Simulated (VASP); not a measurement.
## Cl: single point with PBEsol

The system is Cl.

```xyz
2
Lattice="-3.9143 3.9143 1.1092 3.9143 -3.9143 1.1092 3.9143 3.9143 -1.1092" Properties=species:S:1:pos:R:3 pbc="T T T"
Cl    0.0000    0.0000    0.0000
Cl    0.0000    3.9143    0.5546
```

```yaml
Program: VASP 6.6.1
Task: single point
Functional: PBEsol
Potentials_or_basis: VASP PAW PBE potentials, release 64 (Cl)
Cutoff: 500 eV
k_mesh: 6 × 6 × 6
Occupations: gaussian, width 0.1 eV
Spin: no spin polarisation
Dipole_correction: no
Further_INCAR_settings: ALGO = Normal; EDIFF = 1e-06; NBANDS = 14
```

```
Pressure               : -0.1 GPa
Band gap on the k mesh : zero (bands 7 and 8 overlap by 6.60 eV)
```

Stress tensor (GPa, compression positive):
```
 0.02  0.00  0.00
 0.00  0.02  0.00
 0.00  0.00 -0.22
```

Levels at points of the mesh, in eV from the Fermi level:
```csv
k point,band 3,band 4,band 5,band 6,band 7,band 8,band 9,band 10
"(0.00, 0.00, 0.00)",-4.44,-4.44,-3.70,-3.70,4.58,4.71,4.71,6.25
"(0.50, 0.00, 0.00)",-8.30,-8.26,-0.91,-0.75,-0.70,-0.54,7.95,8.29
"(0.50, 0.50, 0.00)",-4.15,-4.15,-4.09,-4.09,4.71,4.71,6.56,6.56
"(0.50, 0.50, 0.50)",-4.62,-4.62,-3.60,-3.60,4.71,4.71,6.91,6.91
```

It took 53 s on 1 thread of Intel Xeon 8481C, on a shared host, peak memory 0.23 GiB.

Caveat: the k points lie up to 0.49 Å⁻¹ apart, too coarse for converged energies and pressures of a metal; the PAW data sets were made with another functional, which shifts forces and pressure a little.
